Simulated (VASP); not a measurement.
Here is a VASP 6.6.1 calculation.

File INCAR:

```
SYSTEM = Cd
PREC = Accurate
ENCUT = 520
EDIFF = 1E-6
ISMEAR = 0
SIGMA = 0.15
LREAL = .FALSE.
LASPH = .TRUE.
NELM = 100
ALGO = Normal
ISIF = 2
LWAVE = .FALSE.
LCHARG = .TRUE.
GGA = PE
LELF = .TRUE.
LVHAR = .TRUE.
NBANDS = 12
```

The input KPOINTS:

```
Automatic mesh
0
G
  18 18 18
  0 0 0
```

The input POSCAR:

```
Cd
1.0
    0.0000000000      2.4351324276      1.9315470416
    2.4351324276      0.0000000000      1.9315470416
    2.4351324276      2.4351324276      0.0000000000
Cd
1
Direct
    0.0000000000      0.0000000000      0.0000000000
```

Potentials or basis: VASP PAW PBE potentials, release 64 (Cd).

Command:

```sh
$ cat potpaw_PBE.64/Cd/POTCAR > POTCAR
$ mpirun -np 1 vasp_std > vasp.out
```

Task: Estimate the band gap on the k mesh.

Result: Zero (bands 6 and 7 overlap by 3.50 eV).

Task: Predict the pressure.

Result: 0.8 GPa.

Stress tensor (GPa, compression positive):
```
0.06 0.00 0.00
0.00 0.06 0.00
0.00 0.00 2.24
```

The PBE single point behind this took 32 s of wall time on one MPI rank of Intel Xeon 6975P-C (Granite Rapids). The host was shared, so the time is rough.
